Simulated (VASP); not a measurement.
Wanted: the native input for a VASP 6.6.1 run.

| Item | Value |
| --- | --- |
| Task | relaxation of cell and atoms |
| Functional | PBEsol |
| Potentials or basis | VASP PAW PBE potentials, release 64 (Bi_d, Te) |
| Cutoff | 600 eV |
| k mesh | 12 × 12 × 12 |
| Occupations | gaussian, width 0.1 eV |
| Spin | no spin polarisation |
| Target pressure | -1 GPa |
| Dipole correction | no |
| Further INCAR settings | ALGO = Normal; EDIFF = 1e-06; IBRION = 2; EDIFFG = -0.008; NSW = 70; ISIF = 3 |

The structure of BiTe lies in POSCAR:

```
BiTe
1.0
    0.0000000000      3.2076092663      3.2076092663
    3.2076092663      0.0000000000      3.2076092663
    3.2076092663      3.2076092663      0.0000000000
Bi Te
1 1
Direct
    0.0000000000      0.0000000000      0.0000000000
    0.5000000000      0.5000000000      0.5000000000
```

These files were run (other wordings do the same):

INCAR

```
SYSTEM = BiTe
  ALGO = Normal
  EDIFF = 1E-6
  EDIFFG = -0.008
  ENCUT = 600
  GGA = PS
  IBRION = 2
  ISIF = 3
  ISMEAR = 0
  LASPH = .True.
  LCHARG = .False.
  LREAL = .False.
  LWAVE = .False.
  NELM = 100
  NSW = 70
  PREC = Accurate
  PSTRESS = -10.0
  SIGMA = 0.1
```

KPOINTS

```
k-points
0
Gamma
  12 12 12
  0 0 0
```

Potentials or basis: VASP PAW PBE potentials, release 64 (Bi_d, Te).

Launch:

```sh
$ cat potpaw_PBE.64/Bi_d/POTCAR potpaw_PBE.64/Te/POTCAR > POTCAR
$ mpirun -np 1 vasp_std > vasp.out
```

It gave:

```
Relaxed volume                                             : 33.32 Å³/atom
Relaxed cell                                               : a = 4.551 Å, b = 4.551 Å, c = 4.551 Å, α = 60.00°, β = 60.00°, γ = 60.00°
Space group after relaxing (to 0.1 Å)                      : Fm-3m (No. 225)
Energy change on relaxing (the run minimises the enthalpy) : +1.5 meV/atom
Ionic steps                                                : 3
Pressure after relaxing                                    : -1.0 GPa
Band gap on the k mesh                                     : zero (an odd number of electrons rules out a gap without spin polarisation)
```

Caveat: the cell is relaxed towards a set pressure, so the run minimises the enthalpy, not the energy; the PAW data sets were made with another functional, which shifts forces and pressure a little; spin-orbit coupling is left out, which moves the levels of the heavy elements; an odd number of electrons without spin polarisation forces a metal; a magnetic or distorted state may lie lower.

It took 66 s on 1 thread of Intel(R) Xeon(R) 6975P-C (Granite Rapids) (shared host), peak memory 0.27 GiB.
